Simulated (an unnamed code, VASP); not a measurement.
Two plane-wave programs on Mg3CdS4

```
CELL_PARAMETERS angstrom
4.07694 0.00000 0.00000
0.00000 4.07694 0.00000
0.00000 0.00000 11.45996
ATOMIC_POSITIONS crystal
Mg 0.00000 0.00000 0.74442
Mg 0.00000 0.00000 0.25558
Mg 0.50000 0.50000 0.50000
Cd 0.50000 0.50000 0.00000
S 0.50000 0.00000 0.13453
S 0.00000 0.50000 0.37780
S 0.50000 0.00000 0.62220
S 0.00000 0.50000 0.86547
```

Alike in both runs: task single point; functional PBE; k mesh 4 × 4 × 1; occupations gaussian, width 0.1 eV; no spin polarisation.

|  | VASP | unnamed code |
| --- | --- | --- |
| version | VASP 6.6.1 | unnamed code |
| potentials or method | VASP PAW PBE potentials, release 64 (Mg, Cd, S) | scalar-relativistic, plane waves, PAW |
| plane-wave cutoff (eV) | 600 | 420 |
| valence electrons in the cell | 42 | 74 |

VASP gave:

```
gap on the k mesh at the Fermi level (eV)                     : 2.53
least direct gap on the mesh (eV)                             : 2.53
pressure (GPa)                                                : 0.0
traceless stress, the component that is largest in VASP (GPa) : -0.07
rms of the force components (eV/Å)                            : 0.016
```

Task: Estimate the unnamed code's values.

Result: gap on the k mesh at the Fermi level (eV): 2.53; least direct gap on the mesh (eV): 2.53; pressure (GPa): 0.0; traceless stress, the component that is largest in VASP (GPa): -0.08; rms of the force components (eV/Å): 0.003.

Atom by atom the forces differ by 0.013 eV/Å (rms over components). The functional is the same, so the differences come from potentials, cutoffs and numerics. VASP's potentials hold 42 valence electrons a cell and the unnamed code's 74, so a difference there can come from the potentials and not from the codes.

The k mesh is coarse, so the values compare programs but aren't converged.

Cost of the runs:

- unnamed code: 1.9 s of wall time on 1 thread of an Intel Xeon 6975P-C (Granite Rapids), started by `dft run input.yaml --threads 1 --pin off --max-ram 2560MiB --backend cpu --events-out ev --progress --plain --runs-dir out`.

Each run was timed once on a host shared with other jobs, which can slow it. A time includes anything else that the run computed. The unnamed code was a development build.
